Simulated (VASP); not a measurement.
Input of a VASP 6.6.1 run:

The input INCAR:

```
SYSTEM = HgTe
PREC = Accurate ; ENCUT = 520
EDIFF = 1E-6 ; ISMEAR = 0
SIGMA = 0.02 ; LREAL = .False.
LASPH = .True. ; NELM = 80
ALGO = Normal ; ISIF = 2
LWAVE = .False. ; LCHARG = .False.
GGA = PS ; NBANDS = 36
```

File KPOINTS:

```
regular mesh
0
Gamma
  12 12 4
  0 0 0
```

File POSCAR:

```
HgTe
1.0
    4.6483001232      0.0000000000      0.0000000000
   -2.3241500616      4.0255459911      0.0000000000
    0.0000000000      0.0000000000      9.8839759033
Hg Te
3 3
Direct
    0.3559816755      0.3559816755      0.0000000000
    0.0000000000      0.6440183245      0.6666666667
    0.6440183245      0.0000000000      0.3333333333
    0.4682047599      0.4682047599      0.5000000000
    0.0000000000      0.5317952401      0.1666666667
    0.5317952401      0.0000000000      0.8333333333
```

Potentials or basis: VASP PAW PBE potentials, release 64 (Hg, Te).

The run is started by

```console
$ cat potpaw_PBE.64/Hg/POTCAR potpaw_PBE.64/Te/POTCAR > POTCAR
$ mpirun -np 1 vasp_std > vasp.out
```

(1) What does it give for the pressure?

(2) What does it give for the band gap on the k mesh?

Answers

(1) -0.5 GPa.

(2) 0.29 eV, indirect (least direct gap 0.32 eV).

Caveat: the cell differs from its parent crystal (biaxial strain in the a-b plane: +3.0 %, then relaxed in part); the PAW data sets were made with another functional, which shifts forces and pressure a little; spin-orbit coupling is left out, which moves the levels of the heavy elements.

Cost: the PBEsol single point behind this (6 atoms in its input) needed 12 min of wall time on one MPI rank of AMD EPYC 7R43 (Zen 3). The host was shared, so the time is rough.
